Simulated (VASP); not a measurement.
A run of VASP 6.6.1 is set up as follows.

File INCAR:

```
PREC     = Accurate       # precision mode
ENCUT    = 400            # plane-wave cutoff, eV
EDIFF    = 1E-6           # SCF threshold, eV
ISMEAR   = 1              # smearing method
SIGMA    = 0.1            # smearing width, eV
LREAL    = F              # projectors in reciprocal space
LASPH    = T              # aspherical terms in the spheres
NELM     = 120            # most SCF steps
ALGO     = Normal         # electronic algorithm
ISIF     = 2              # what is computed and relaxed
LWAVE    = F              # write WAVECAR
LCHARG   = F              # write CHGCAR
LDIPOL   = T            
IDIPOL   = 3            
DIPOL    = 0.5 0.5 0.372
GGA      = PS             # functional
IVDW     = 12             # dispersion correction
NBANDS   = 22             # bands
GGA_COMPAT= F            
NELMDL   = -8
```

KPOINTS

```
regular mesh
0
Gamma
  12 12 1
```

Contents of POSCAR:

```
Hf
1.0
    3.2404358122      0.0000000000      0.0000000000
   -1.6202179061      2.8062997327      0.0000000000
    0.0000000000      0.0000000000     25.1902564754
Hf
3
Direct
    0.6666666667      0.3333333333      0.2778852215
    0.3333333333      0.6666666667      0.3703974982
    0.6666666667      0.3333333333      0.4663806439
```

Potentials or basis: VASP PAW PBE potentials, release 64 (Hf_pv).

Launch:

```console
$ cat potpaw_PBE.64/Hf_pv/POTCAR > POTCAR
$ mpirun -np 1 vasp_std > vasp.out
```

Question: Estimate the dispersion energy per atom.

Answer: -0.306 eV.

Question: What does it give for the band gap on the k mesh?

Answer: Zero (bands 15 and 16 overlap by 1.34 eV).

Forces in eV/Å, atoms in the order of the input:
```
Hf   0.000  0.000 -0.036
Hf   0.000  0.000  0.375
Hf   0.000  0.000 -0.339
```

Caveat: the PAW data sets were made with another functional, which shifts forces and pressure a little; spin-orbit coupling is left out, which moves the levels of the heavy elements.

Time and hardware: the PBEsol+D3(BJ) single point behind this (3 atoms in its input) took 2.9 min (wall time) on one MPI rank of Intel Xeon 8481C. The host was shared with other jobs, which can slow a run.
